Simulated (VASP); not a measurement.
# PbSe (I4mm) in VASP: notebook, part 3 of 3

VASP 6.6.1. Earlier steps stand in the parts before.

## 5. Single point, PBE+D3(BJ)

INCAR reads:

```
PREC = Accurate
ENCUT = 520
EDIFF = 1E-6
ISMEAR = 0
SIGMA = 0.03
LREAL = F
LASPH = T
NELM = 80
ALGO = Normal
ISIF = 2
LWAVE = F
LCHARG = F
GGA = PE
IVDW = 12
NBANDS = 17
```

KPOINTS reads:

```
regular mesh
0
Gamma
  10 10 10
```

POSCAR reads:

```
PbSe
1.0
    0.0000000000      3.0621500000      3.0621500000
    3.0621500000      0.0000000000      3.0621500000
    3.0621500000      3.0621500000      0.0000000000
Pb Se
1 1
Direct
   -0.0428620414     -0.0428620414      0.0428620414
    0.5000000000      0.5000000000      0.5000000000
```

Potentials or basis: VASP PAW PBE potentials, release 64 (Pb_d, Se).

Launch:

```
> cat potpaw_PBE.64/Pb_d/POTCAR potpaw_PBE.64/Se/POTCAR > POTCAR
> mpirun -np 1 vasp_std > vasp.out
```

OUTCAR:

```text
PREC = Accurate
   ENCUT = 520
   EDIFF = 1E-6
   ISMEAR = 0
   LREAL = F
   LASPH = T
   NELM = 80
   ISIF = 2
   GGA = PE
   IVDW = 12
 IVDW          = 12

 ion  position               nearest neighbor table
   1  0.957  0.957  0.043-   2 2.80   2 3.07   2 3.07   2 3.07   2 3.07   2 3.32
   2  0.500  0.500  0.500-   1 2.80   1 3.07   1 3.07   1 3.07   1 3.07   1 3.32

  LATTYP: Found a face centered cubic cell.
 ALAT       =     6.1243000000

  Lattice vectors:

 A1 = (   0.0000000000,   3.0621500000,   3.0621500000)
 A2 = (   3.0621500000,   0.0000000000,   3.0621500000)
 A3 = (   3.0621500000,   3.0621500000,   0.0000000000)

Analysis of symmetry for initial positions (statically):
=====================================================================
 Subroutine PRICEL returns:
 Original cell was already a primitive cell.

 Routine SETGRP: Setting up the symmetry group for a
 face centered cubic supercell.

 Subroutine GETGRP returns: Found  8 space group operations
 (whereof  8 operations were pure point group operations)
 out of a pool of 48 trial point group operations.

The static configuration has the point symmetry C_4v.

Analysis of symmetry for dynamics (positions and initial velocities):
=====================================================================
 Subroutine PRICEL returns:
 Original cell was already a primitive cell.

 Routine SETGRP: Setting up the symmetry group for a
 face centered cubic supercell.

 Subroutine GETGRP returns: Found  8 space group operations
 (whereof  8 operations were pure point group operations)
 out of a pool of 48 trial point group operations.

The dynamic configuration has the point symmetry C_4v.

 Subroutine INISYM returns: Found  8 space group operations
 (whereof  8 operations are pure point group operations),
 and found     1 'primitive' translations

----------------------------------------------------------------------------------------

                                     Primitive cell

  volume of cell :      57.4261

  direct lattice vectors                    reciprocal lattice vectors
     0.000000000  3.062150000  3.062150000    -0.163283967  0.163283967  0.163283967
     3.062150000  0.000000000  3.062150000     0.163283967 -0.163283967  0.163283967
     3.062150000  3.062150000  0.000000000     0.163283967  0.163283967 -0.163283967

  length of vectors
     4.330534060  4.330534060  4.330534060     0.282816127  0.282816127  0.282816127

  position of ions in fractional coordinates (direct lattice)
     0.957137959  0.957137959  0.042862041
     0.500000000  0.500000000  0.500000000

  ion indices of the primitive-cell ions
   primitive index   ion index
                 1           1
                 2           2

----------------------------------------------------------------------------------------

 KPOINTS: regular mesh

Automatic generation of k-mesh.
 Grid dimensions read from file:
 generate k-points for:   10   10   10

 Generating k-lattice:

  Cartesian coordinates                     Fractional coordinates (reciprocal lattice)
    -0.016328397  0.016328397  0.016328397     0.100000000  0.000000000  0.000000000
     0.016328397 -0.016328397  0.016328397     0.000000000  0.100000000  0.000000000
     0.016328397  0.016328397 -0.016328397     0.000000000  0.000000000  0.100000000

  Length of vectors
     0.028281613  0.028281613  0.028281613

  Shift w.r.t. Gamma in fractional coordinates (k-lattice)
     0.000000000  0.000000000  0.000000000

 Subroutine IBZKPT returns following result:
 ===========================================

 Found    102 irreducible k-points:

 Following reciprocal coordinates:
            Coordinates               Weight
  0.000000  0.000000  0.000000      1.000000
  0.100000  0.000000  0.000000      8.000000
  0.200000  0.000000  0.000000      8.000000
  0.300000  0.000000  0.000000      8.000000
  0.400000  0.000000  0.000000      8.000000
  0.500000  0.000000  0.000000      4.000000
[... 16 lines left out ...]
 -0.100000  0.100000  0.000000      4.000000
  0.000000 -0.100000  0.100000      8.000000
 [... further k-points ...]
   k-points           NKPTS =    102   k-points in BZ     NKDIM =    102   number of bands    NBANDS=     17
   number of dos      NEDOS =    301   number of ions     NIONS =      2
   total plane-waves  NPLWV =  32768
   dimension x,y,z NGX =    32 NGY =   32 NGZ =   32
   dimension x,y,z NGXF=    64 NGYF=   64 NGZF=   64
   ions per type =               1   1
   NGX,Y,Z   is equivalent  to a cutoff of  12.28, 12.28, 12.28 a.u.
   NGXF,Y,Z  is equivalent  to a cutoff of  24.57, 24.57, 24.57 a.u.
 SYSTEM =  unknown system
   PREC   = accura    normal or accurate (medium, high low for compatibility)
   ISTART =      0    job   : 0-new  1-cont  2-samecut
   ICHARG =      2    charge: 1-file 2-atom 10-const
   ISPIN  =      1    spin polarized calculation?
   LNONCOLLINEAR =      F non collinear calculations
   LSORBIT =      F    spin-orbit coupling
   LASPH  =      T    aspherical Exc in radial PAW
   ENCUT  =  520.0 eV  38.22 Ry    6.18 a.u.   8.05  8.05  8.05*2*pi/ulx,y,z
   NELM   =     80;   NELMIN=  2; NELMDL= -5     # of ELM steps
   EDIFF  = 0.1E-05   stopping-criterion for ELM
   LREAL  =      F    real-space projection
   EDIFFG = 0.1E-04   stopping-criterion for IOM
   NSW    =      0    number of steps for IOM
   IBRION =     -1    ionic relax: 0-MD 1-quasi-New 2-CG
   NFREE  =      0    steps in history (QN), initial steepest desc. (CG)
   ISIF   =      2    stress and relaxation
   ISYM   =      2    0-nonsym 1-usesym 2-fastsym
   POTIM  = 0.5000    time-step for ionic-motion
   TEBEG  =    0.0;   TEEND  =   0.0 temperature during run
   PSTRESS=    0.0 pullay stress
   NELECT =      20.0000    total number of electrons
   NUPDOWN=      -1.0000    fix difference up-down
   EMIN   =  10.00;   EMAX   =-10.00  energy-range for DOS
   EFERMI =   0.00;   METHOD = LEGACY
   ISMEAR =     0;   SIGMA  =   0.03  broadening in eV -4-tet -1-fermi 0-gaus
   EFERMI_NEDOS =   21; number of points for ismear=-14 and -15
   IALGO  =     38    algorithm
   IMIX   =      4    mixing-type and parameters
     AMIX     =   0.40;   BMIX     =  1.00
     AMIX_MAG =   1.60;   BMIX_MAG =  1.00
  volume/ion in A,a.u.               =      28.71       193.77
  Fermi-wavevector in a.u.,A,eV,Ry     =   1.151812  2.176610 18.050462  1.326672
  Thomas-Fermi vector in A             =   2.288467
   LORBIT       =      0    0 simple, 1 ext, 2 COOP (PROOUT), +10 PAW based schemes
   GGA     = PE    functional components
   LHFCALC =     F    Hartree Fock is set to
   AEXX    =    0.0000 exact exchange contribution
   IVDW    =    12    specifies the selected vdW correction
   LEPSILON=     F    determine dielectric tensor
   LRPA    =     F    only Hartree local field effects (RPA)
 non-spin polarized calculation
 Gauss-broadening in eV      SIGMA  =   0.03
  energy-cutoff  :      520.00
  volume of cell :       57.43
 maximum number of plane-waves:      1572
   NGX = 17   NGY = 17   NGZ = 17

 number of electron      20.0000001 magnetization

 Free energy of the ion-electron system (eV)
  ---------------------------------------------------
  ext. energy  EPLUGINS =         0.00000000
  ---------------------------------------------------
  free energy    TOTEN  =        -8.13988992 eV

  energy without entropy =       -8.13988992  energy(sigma->0) =       -8.13988992

 E-fermi :   5.0048     XC(G=0):  -9.5084

 val. band max:        4.8012300304   @ k =   0.5000   0.0000   0.0000
 cond. band min:       5.6496620781   @ k =   0.5000   0.0000   0.0000
 fundamental gap:      0.8484320476
 Fermi energy:         5.0047734847

 k-point     1 :       0.0000    0.0000    0.0000
  band No.  band energies     occupation
      1     -11.7561      2.00000
      2     -11.7544      2.00000
      3     -11.7510      2.00000
      4     -11.7442      2.00000
      5     -11.7442      2.00000
      6      -8.6108      2.00000
[... 9 lines left out ...]
     16      11.9423      0.00000
     17      13.2289      0.00000
[... 441 lines left out ...]
 k-point    24 :       0.0000   -0.1000    0.1000
  band No.  band energies     occupation
      1     -11.7637      2.00000
      2     -11.7541      2.00000
      3     -11.7540      2.00000
      4     -11.7412      2.00000
      5     -11.7344      2.00000
      6      -8.4085      2.00000
[... 9 lines left out ...]
     16      12.5392      0.00000
     17      14.1036      0.00000

 [... further k-points ...]

------------------------ aborting loop because EDIFF is reached ----------------------------------------

 Edisp (eV)   -0.73576

 E8    (eV) :    -0.3434

  FORCE on cell =-STRESS in cart. coord.  units (eV):
  Direction    XX          YY          ZZ          XY          YZ          ZX
  --------------------------------------------------------------------------------------
  -------------------------------------------------------------------------------------
  Total       0.09131     0.09131     1.18344     0.00000     0.00000     0.00000
  in kB       2.54755     2.54755    33.01781     0.00000     0.00000     0.00000
  external pressure =       12.70 kB  Pullay stress =        0.00 kB

 VOLUME and BASIS-vectors are now :
 -----------------------------------------------------------------------------
  energy-cutoff  :      520.00
  volume of cell :       57.43
      direct lattice vectors                 reciprocal lattice vectors
     0.000000000  3.062150000  3.062150000    -0.163283967  0.163283967  0.163283967
     3.062150000  0.000000000  3.062150000     0.163283967 -0.163283967  0.163283967
     3.062150000  3.062150000  0.000000000     0.163283967  0.163283967 -0.163283967

 POSITION                                       TOTAL-FORCE (eV/Angst)
 -----------------------------------------------------------------------------------
      3.06215      3.06215      5.86180         0.000000      0.000000      0.414186
      3.06215      3.06215      3.06215         0.000000      0.000000     -0.414186
 -----------------------------------------------------------------------------------
    total drift:                               -0.000000     -0.000000      0.000198

  FREE ENERGIE OF THE ION-ELECTRON SYSTEM (eV)
  ---------------------------------------------------
  free  energy   TOTEN  =        -8.8756495876 eV

  energy  without entropy=       -8.8756495876  energy(sigma->0) =       -8.87564959
```

OSZICAR:

```text
N       E                     dE             d eps       ncg     rms          rms(c)
DAV:   1     0.153159709178E+03    0.15316E+03   -0.91399E+03  3468   0.125E+03
DAV:   2     0.335715326712E+01   -0.14980E+03   -0.14441E+03  3617   0.305E+02
DAV:   3    -0.814398135810E+01   -0.11501E+02   -0.11427E+02  4561   0.891E+01
DAV:   4    -0.840707447664E+01   -0.26309E+00   -0.26289E+00  4257   0.151E+01
DAV:   5    -0.841562093078E+01   -0.85465E-02   -0.85460E-02  4950   0.271E+00    0.285E+00
DAV:   6    -0.814144871188E+01    0.27417E+00   -0.66847E-01  5288   0.583E+00    0.165E+00
DAV:   7    -0.813692428306E+01    0.45244E-02   -0.12073E-01  4236   0.172E+00    0.864E-01
DAV:   8    -0.814008171512E+01   -0.31574E-02   -0.12193E-02  4319   0.119E+00    0.104E-01
DAV:   9    -0.813983089145E+01    0.25082E-03   -0.23005E-03  5550   0.459E-01    0.541E-02
DAV:  10    -0.813987798137E+01   -0.47090E-04   -0.20888E-04  4123   0.888E-02    0.191E-02
DAV:  11    -0.813988998719E+01   -0.12006E-04   -0.47149E-05  4570   0.652E-02    0.114E-02
DAV:  12    -0.813988991972E+01    0.67470E-07   -0.28892E-06  4458   0.125E-02
   1 F= -.88756496E+01 E0= -.88756496E+01  d E =-.689626E-24
```

Wall time 27 s (1 thread of Intel Xeon 6975P-C (Granite Rapids), shared host); peak memory 0.25 GiB.

Results:

```
Free energy                : -8.8756 eV
Pressure                   : 1.3 GPa
Largest force              : 0.414 eV/Å
Band gap on the k mesh     : 0.85 eV
Dispersion energy per atom : -0.368 eV
```

Forces on the atoms (eV/Å):
```
Pb   0.000  0.000  0.414
Se   0.000  0.000 -0.414
```

Levels at points of the mesh, in eV from the valence-band top:
```tsv
k point	band 7	band 8	band 9	band 10	band 11	band 12	band 13	band 14
(0.00, 0.00, 0.00)	-6.00	-1.74	-1.58	-1.58	4.57	4.57	5.09	6.76
(0.50, 0.00, 0.00)	-8.51	-1.47	-1.27	0.00	0.85	2.01	2.29	8.62
(0.50, 0.50, 0.00)	-7.46	-4.39	-2.99	-2.99	3.95	5.89	5.89	6.42
(0.00, 0.50, 0.50)	-7.12	-4.73	-2.96	-2.91	3.46	6.06	6.27	6.31
```

Caveat: the cell differs from its parent crystal (all Pb atoms moved +0.263 Å, as atom 1 towards its neighbour atom 2 (Se) at 3.062 Å); spin-orbit coupling is left out, which moves the levels of the heavy elements. A k mesh can miss the band edges.

## 6. The runs side by side

| cell | gap on the mesh (eV) | pressure (GPa) | largest force (eV/Å) |
| --- | --- | --- | --- |
| as given, atomic positions A | 0.96 | 1.6 | 0.55 |
| as given, atomic positions B | 0.74 | 1.0 | 0.30 |
| as given, atomic positions C | 0.54 | 0.6 | 0.15 |
| as given, atomic positions D | 0.85 | 1.3 | 0.41 |

Alike in all rows: task single point; level PBE+D3(BJ); potentials or basis VASP PAW PBE potentials, release 64 (Pb_d, Se); no spin polarisation; k mesh 10 × 10 × 10; cutoff (eV) 520; smearing gaussian 0.03 eV.

Caveats: spin-orbit coupling is left out, which moves the levels of the heavy elements.

Absolute energies hang on the potentials; compare differences alone.
